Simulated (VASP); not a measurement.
Here is a VASP 6.6.1 calculation.

Contents of POSCAR:

```
AlN
1.0
    3.1066953070      0.0000000000      0.0000000000
   -1.5533476535      2.6904770577      0.0000000000
    0.0000000000      0.0000000000      4.9785176069
Al N
2 2
Direct
    0.3333333333      0.6666666667     -0.0008019773
    0.6666666667      0.3333333333      0.4991980227
    0.3333333333      0.6666666667      0.3808019773
    0.6666666667      0.3333333333      0.8808019773
```

INCAR.step1

```
SYSTEM = AlN
PREC = Accurate
ENCUT = 520
ISMEAR = 0
SIGMA = 0.01
LREAL = .FALSE.
LASPH = .TRUE.
NELM = 60
NBANDS = 16
GGA = PE
ALGO = Normal
EDIFF = 1E-4
LWAVE = .TRUE.
LCHARG = .FALSE.
```

The input INCAR.step2:

```
SYSTEM = AlN
PREC = Accurate
ENCUT = 520
EDIFF = 1E-6
ISMEAR = 0
SIGMA = 0.01
LREAL = .FALSE.
LASPH = .TRUE.
NELM = 60
ALGO = Normal
ISIF = 2
LWAVE = .FALSE.
LCHARG = .TRUE.
METAGGA = R2SCAN
LMIXTAU = .TRUE.
LELF = .TRUE.
LVHAR = .TRUE.
NBANDS = 16
ISTART = 1
```

The input KPOINTS:

```
Automatic mesh
0
G
  8 8 6
  0 0 0
```

Potentials or basis: VASP PAW PBE potentials, release 64 (Al, N).

Command:

```console
$ cat potpaw_PBE.64/Al/POTCAR potpaw_PBE.64/N/POTCAR > POTCAR
$ cp INCAR.step1 INCAR
$ mpirun -np 1 vasp_std > vasp.out
$ cp INCAR.step2 INCAR
$ mpirun -np 1 vasp_std > vasp.out
```

Problem. Predict the band gap on the k mesh.

Solution. 4.92 eV.

Problem. What does it give for the pressure?

Solution. -0.4 GPa.

Forces on the atoms (eV/Å):
```
Al   0.000  0.000 -0.003
Al   0.000  0.000 -0.003
N    0.000  0.000  0.003
N    0.000  0.000  0.003
```

Caveat: the PAW data sets were made with another functional, which shifts forces and pressure a little.

**The experiment to reproduce.**

“Self-assembly of well-separated AlN nanowires directly on sputtered metallic TiN films”, 2019, arxiv:1910.07391 quotes, for a bulk crystal of AlN at 10 K: band gap 6.034 eV (an exciton energy, a little under the gap).

A measured gap of AlN is 6.034 eV (an exciton energy, a little under the gap; 10 K; quoted in “Self-assembly of well-separated AlN nanowires directly on sputtered metallic TiN films”, 2019, arxiv:1910.07391); the calculated 4.92 eV misses it by -1.11 eV. 2 values of this kind are on record (6.034 to 6.0343 eV); this one was drawn at random. The value is that of r2SCAN on a finite k mesh, which can miss the band edges, without temperature or zero-point motion.

The r2SCAN single point behind this (4 atoms in its input) took 89 s on one MPI rank of Intel Xeon Platinum 8259CL (Skylake/Cascade Lake). The host was shared, so the time is rough.
